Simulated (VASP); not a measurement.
# MgF2 (Cm) in VASP: single point with LDA

Aim: the single point of MgF2 with LDA.

Everything below comes from runs of VASP 6.6.1. Logs are shortened: lines on timing, memory, paths and dates and some standing lists are left out, and cuts for length are marked.

### 1 The cell of the first run

The structure is monoclinic, space group Cm (No. 8). Conventional cell: a = 6.541 Å, b = 6.541 Å, c = 3.098 Å, α = 90.00°, β = 90.00°, γ = 90.00°. Mg (site symmetry m) has 6 F at 1.98 to 2.05 Å within 2.6 Å. Within 2.6 Å of Mg (site symmetry m) lie 6 F at 1.98 to 2.01 Å. Within 2.6 Å of F (site symmetry 1) lie 3 Mg at 1.98 to 2.01 Å and 1 F at 2.58 Å. Within 2.6 Å of F (site symmetry m) lie 3 Mg at 1.98 to 2.01 Å and 1 F at 2.58 Å. F (site symmetry m) has 3 Mg at 1.98 to 2.05 Å and 1 F at 2.58 Å within 2.6 Å.

### 2 Single point, LDA (last atom moved by 0.05 Å along z, cell strained by +1.5% along z)

INCAR

```
GGA = CA ; ISMEAR = 0
SIGMA = 0.03 ; LWAVE = F
LCHARG = F ; ISIF = 2
PREC = Accurate ; LASPH = T
LREAL = F ; ALGO = Normal
EDIFF = 1E-6 ; NELM = 120
GGA_COMPAT = F ; ENCUT = 840
EFERMI = MIDGAP ; KPAR = 2
```

KPOINTS

```
Automatic mesh
0
Gamma
  8 8 11
  0 0 0
```

POSCAR

```
MgF2
1.0
    4.6250000000      0.0000000000      0.0000000000
    0.0000000000      4.6250000000      0.0000000000
    0.0000000000      0.0000000000      3.0977800000
Mg F
2 4
Direct
    0.5000000000      0.5000000000      0.5000000000
    0.0000000000      0.0000000000      0.0000000000
    0.8030000000      0.1970000000      0.5000000000
    0.6970000000      0.6970000000      0.0000000000
    0.1970000000      0.8030000000      0.5000000000
    0.3030000000      0.3030000000      0.0163827000
```

Potentials or basis: VASP PAW LDA potentials, release 64 (Mg, F).

Run with:

```console
$ cat potpaw_LDA.64/Mg/POTCAR potpaw_LDA.64/F/POTCAR > POTCAR
$ mpirun -np 2 vasp_std > vasp.out
```

OUTCAR:

```text
GGA = CA
   ISMEAR = 0
   ISIF = 2
   PREC = Accurate
   LASPH = T
   LREAL = F
   EDIFF = 1E-6
   NELM = 120
   ENCUT = 840
   EFERMI = MIDGAP

 ion  position               nearest neighbor table
   1  0.500  0.500  0.500-   6 1.98   5 1.98   3 1.98   4 2.01   4 2.01   6 2.05   2 3.62   2 3.62
                             2 3.62   2 3.62   2 3.62   2 3.62   2 3.62   2 3.62
   2  0.000  0.000  0.000-   4 1.98   6 1.98   5 2.01   3 2.01   3 2.01   5 2.01   1 3.62   1 3.62
                             1 3.62   1 3.62   1 3.62   1 3.62   1 3.62   1 3.62
   3  0.803  0.197  0.500-   1 1.98   2 2.01   2 2.01
   4  0.697  0.697  0.000-   2 1.98   1 2.01   1 2.01
   5  0.197  0.803  0.500-   1 1.98   2 2.01   2 2.01
   6  0.303  0.303  0.016-   1 1.98   2 1.98   1 2.05

  LATTYP: Found a simple tetragonal cell.
 ALAT       =     4.6250000000
 C/A-ratio  =     0.6697902703

  Lattice vectors:

 A1 = (   4.6250000000,   0.0000000000,   0.0000000000)
 A2 = (   0.0000000000,   4.6250000000,   0.0000000000)
 A3 = (   0.0000000000,   0.0000000000,   3.0977800000)

Analysis of symmetry for initial positions (statically):
=====================================================================
 Subroutine PRICEL returns:
 Original cell was already a primitive cell.

 Routine SETGRP: Setting up the symmetry group for a
 simple tetragonal supercell.

 Subroutine GETGRP returns: Found  2 space group operations
 (whereof  2 operations were pure point group operations)
 out of a pool of 16 trial point group operations.

The static configuration has the point symmetry C_1h.

Analysis of symmetry for dynamics (positions and initial velocities):
=====================================================================
 Subroutine PRICEL returns:
 Original cell was already a primitive cell.

 Routine SETGRP: Setting up the symmetry group for a
 simple tetragonal supercell.

 Subroutine GETGRP returns: Found  2 space group operations
 (whereof  2 operations were pure point group operations)
 out of a pool of 16 trial point group operations.

The dynamic configuration has the point symmetry C_1h.

 Subroutine INISYM returns: Found  2 space group operations
 (whereof  2 operations are pure point group operations),
 and found     1 'primitive' translations

----------------------------------------------------------------------------------------

                                     Primitive cell

  volume of cell :      66.2635

  direct lattice vectors                    reciprocal lattice vectors
     4.625000000  0.000000000  0.000000000     0.216216216  0.000000000  0.000000000
     0.000000000  4.625000000  0.000000000     0.000000000  0.216216216  0.000000000
     0.000000000  0.000000000  3.097780000     0.000000000  0.000000000  0.322811820

  length of vectors
     4.625000000  4.625000000  3.097780000     0.216216216  0.216216216  0.322811820

  position of ions in fractional coordinates (direct lattice)
     0.500000000  0.500000000  0.500000000
     0.000000000  0.000000000  0.000000000
     0.803000000  0.197000000  0.500000000
     0.697000000  0.697000000  0.000000000
     0.197000000  0.803000000  0.500000000
     0.303000000  0.303000000  0.016382700

  ion indices of the primitive-cell ions
   primitive index   ion index
                 1           1
                 2           2
                 3           3
                 4           4
                 5           5
                 6           6

----------------------------------------------------------------------------------------

 KPOINTS: Automatic mesh

Automatic generation of k-mesh.
 Grid dimensions read from file:
 generate k-points for:    8    8   11

 Generating k-lattice:

  Cartesian coordinates                     Fractional coordinates (reciprocal lattice)
     0.027027027  0.000000000  0.000000000     0.125000000  0.000000000  0.000000000
     0.000000000  0.027027027  0.000000000     0.000000000  0.125000000  0.000000000
     0.000000000  0.000000000  0.029346529     0.000000000  0.000000000  0.090909091

  Length of vectors
     0.027027027  0.027027027  0.029346529

  Shift w.r.t. Gamma in fractional coordinates (k-lattice)
     0.000000000  0.000000000  0.000000000

 Subroutine IBZKPT returns following result:
 ===========================================

 Found    201 irreducible k-points:

 Following reciprocal coordinates:
            Coordinates               Weight
  0.000000  0.000000  0.000000      1.000000
  0.125000  0.000000  0.000000      4.000000
  0.250000  0.000000  0.000000      4.000000
  0.375000  0.000000  0.000000      4.000000
  0.500000  0.000000  0.000000      2.000000
  0.125000  0.125000  0.000000      2.000000
[... 16 lines left out ...]
  0.125000  0.000000  0.090909      4.000000
 -0.125000  0.000000  0.090909      4.000000
 [... further k-points ...]
   k-points           NKPTS =    201   k-points in BZ     NKDIM =    201   number of bands    NBANDS=     20
   number of dos      NEDOS =    301   number of ions     NIONS =      6
   total plane-waves  NPLWV =  69120
   dimension x,y,z NGX =    48 NGY =   48 NGZ =   30
   dimension x,y,z NGXF=    96 NGYF=   96 NGZF=   60
   ions per type =               2   4
   NGX,Y,Z   is equivalent  to a cutoff of  17.25, 17.25, 16.10 a.u.
   NGXF,Y,Z  is equivalent  to a cutoff of  34.51, 34.51, 32.20 a.u.
 SYSTEM =  unknown system
   PREC   = accura    normal or accurate (medium, high low for compatibility)
   ISTART =      0    job   : 0-new  1-cont  2-samecut
   ICHARG =      2    charge: 1-file 2-atom 10-const
   ISPIN  =      1    spin polarized calculation?
   LNONCOLLINEAR =      F non collinear calculations
   LSORBIT =      F    spin-orbit coupling
   LASPH  =      T    aspherical Exc in radial PAW
   ENCUT  =  840.0 eV  61.74 Ry    7.86 a.u.  10.93 10.93  7.32*2*pi/ulx,y,z
   NELM   =    120;   NELMIN=  2; NELMDL= -5     # of ELM steps
   EDIFF  = 0.1E-05   stopping-criterion for ELM
   LREAL  =      F    real-space projection
   EDIFFG = 0.1E-04   stopping-criterion for IOM
   NSW    =      0    number of steps for IOM
   IBRION =     -1    ionic relax: 0-MD 1-quasi-New 2-CG
   NFREE  =      0    steps in history (QN), initial steepest desc. (CG)
   ISIF   =      2    stress and relaxation
   ISYM   =      2    0-nonsym 1-usesym 2-fastsym
   POTIM  = 0.5000    time-step for ionic-motion
   TEBEG  =    0.0;   TEEND  =   0.0 temperature during run

   SCALEE = 1.0000    scale energy and forces
   PSTRESS=    0.0 pullay stress
   NELECT =      32.0000    total number of electrons
   NUPDOWN=      -1.0000    fix difference up-down
   EMIN   =  10.00;   EMAX   =-10.00  energy-range for DOS
   EFERMI =   0.00;   METHOD = MIDGAP
   ISMEAR =     0;   SIGMA  =   0.03  broadening in eV -4-tet -1-fermi 0-gaus
   EFERMI_NEDOS =   21; number of points for ismear=-14 and -15
   IALGO  =     38    algorithm
   IMIX   =      4    mixing-type and parameters
     AMIX     =   0.40;   BMIX     =  1.00
     AMIX_MAG =   1.60;   BMIX_MAG =  1.00
  volume/ion in A,a.u.               =      11.04        74.53
  Fermi-wavevector in a.u.,A,eV,Ry     =   1.284400  2.427163 22.445289  1.649682
  Thomas-Fermi vector in A             =   2.416596
   LORBIT       =      0    0 simple, 1 ext, 2 COOP (PROOUT), +10 PAW based schemes
   GGA     = CA    functional components
   LHFCALC =     F    Hartree Fock is set to
   AEXX    =    0.0000 exact exchange contribution
   IVDW    =     0    specifies the selected vdW correction
   LEPSILON=     F    determine dielectric tensor
   LRPA    =     F    only Hartree local field effects (RPA)

   CSHIFT  =0.1000    complex shift for real part using Kramers Kronig

   OMEGAMAX=  -1.0    maximum frequency
 non-spin polarized calculation
 Gauss-broadening in eV      SIGMA  =   0.03
  energy-cutoff  :      840.00
  volume of cell :       66.26
 maximum number of plane-waves:      3692
 NGX is ok and might be reduce to    48
   NGX = 21   NGY = 21   NGZ = 15

 number of electron      31.9999992 magnetization

 Free energy of the ion-electron system (eV)
  ---------------------------------------------------
  ext. energy  EPLUGINS =         0.00000000
  ---------------------------------------------------
  free energy    TOTEN  =       -34.99173734 eV

  energy without entropy =      -34.99173734  energy(sigma->0) =      -34.99173734

 E-fermi :   1.6376     XC(G=0): -10.3966

 val. band max:       -1.6793032566   @ k =   0.0000   0.0000   0.0000
 cond. band min:       4.9545705805   @ k =   0.0000   0.0000   0.0000
 fundamental gap:      6.6338738371
 Fermi energy:         1.6376336619

 k-point     1 :       0.0000    0.0000    0.0000
  band No.  band energies     occupation
      1     -21.9972      2.00000
      2     -21.1589      2.00000
      3     -21.1578      2.00000
      4     -21.0672      2.00000
      5      -5.7922      2.00000
      6      -4.2023      2.00000
[... 12 lines left out ...]
     19      10.0138      0.00000
     20      11.3622      0.00000

 k-point     2 :       0.1250    0.0000    0.0000
  band No.  band energies     occupation
      1     -21.9709      2.00000
      2     -21.2154      2.00000
      3     -21.1511      2.00000
      4     -21.0476      2.00000
      5      -5.7325      2.00000
      6      -4.1844      2.00000
[... 12 lines left out ...]
     19      10.1123      0.00000
     20      11.4408      0.00000

 k-point     3 :       0.2500    0.0000    0.0000
  band No.  band energies     occupation
      1     -21.8948      2.00000
      2     -21.3328      2.00000
      3     -21.1310      2.00000
      4     -21.0359      2.00000
      5      -5.5658      2.00000
      6      -4.3628      2.00000
[... 12 lines left out ...]
     19      10.3950      0.00000
     20      11.5397      0.00000

 k-point     4 :       0.3750    0.0000    0.0000
  band No.  band energies     occupation
      1     -21.7776      2.00000
      2     -21.4784      2.00000
      3     -21.1021      2.00000
      4     -21.0460      2.00000
      5      -5.3223      2.00000
      6      -4.7070      2.00000
[... 429 lines left out ...]
 k-point    23 :       0.1250    0.0000    0.0909
  band No.  band energies     occupation
      1     -21.9425      2.00000
      2     -21.2081      2.00000
      3     -21.1456      2.00000
      4     -21.0538      2.00000
      5      -5.6829      2.00000
      6      -4.1384      2.00000
[... 12 lines left out ...]
     19      10.2969      0.00000
     20      11.5524      0.00000

 k-point    24 :      -0.1250    0.0000    0.0909
  band No.  band energies     occupation
      1     -21.9423      2.00000
      2     -21.2104      2.00000
      3     -21.1459      2.00000
      4     -21.0515      2.00000
      5      -5.6829      2.00000
      6      -4.1414      2.00000
[... 12 lines left out ...]
     19      10.2978      0.00000
     20      11.5607      0.00000

 [... further k-points ...]
[... 5 lines left out ...]
  --------------------------------------------------------------------------------------
  -------------------------------------------------------------------------------------
  Total       -2.8092680     -2.8092680     -3.7136175      0.0138834      0.0898368      0.0898368
  in kB      -67.9250088    -67.9250088    -89.7911867      0.3356858      2.1721545      2.1721545
  external PRESSURE =     -75.2137348 kB  Pullay stress =       0.0000000 kB

 VOLUME and BASIS-vectors are now :
 -----------------------------------------------------------------------------
  energy-cutoff  :      840.00
  volume of cell :       66.26
      direct lattice vectors                 reciprocal lattice vectors
     4.625000000  0.000000000  0.000000000     0.216216216  0.000000000  0.000000000
     0.000000000  4.625000000  0.000000000     0.000000000  0.216216216  0.000000000
     0.000000000  0.000000000  3.097780000     0.000000000  0.000000000  0.322811820

 POSITION                                       TOTAL-FORCE (eV/Angst)
 -----------------------------------------------------------------------------------
      2.31250      2.31250      1.54889         0.019321      0.019321      0.168743
      0.00000      0.00000      0.00000         0.001825      0.001825      0.017602
      3.71387      0.91113      1.54889         0.058661     -0.059116      0.045192
      3.22363      3.22363      0.00000        -0.059271     -0.059271     -0.009752
      0.91113      3.71387      1.54889        -0.059116      0.058661      0.045192
      1.40137      1.40137      0.05075         0.038580      0.038580     -0.266977
 -----------------------------------------------------------------------------------
    total drift:                               -0.000014     -0.000014     -0.000135

  FREE ENERGIE OF THE ION-ELECTRON SYSTEM (eV)
  ---------------------------------------------------
  free  energy   TOTEN  =       -34.9917373445 eV

  energy  without entropy=      -34.9917373445  energy(sigma->0) =      -34.99173734
```

It took 1.8 min on 2 MPI ranks of AMD EPYC 9R45 (Zen 5), shared host; peak memory 0.52 GiB.

What came out:

```yaml
Free_energy: -34.9917 eV
Pressure: -7.5 GPa
Largest_force: 0.272 eV/Å
Band_gap_on_the_k_mesh: 6.63 eV
```

Forces in eV/Å, atoms in the order of the input:
```
Mg   0.019  0.019  0.169
Mg   0.002  0.002  0.018
F    0.059 -0.059  0.045
F   -0.059 -0.059 -0.010
F   -0.059  0.059  0.045
F    0.039  0.039 -0.267
```

Caveat: the cell differs from its parent crystal (last atom moved by 0.05 Å along z, cell strained by +1.5% along z); the cell stands under tension. A k mesh can miss the band edges.
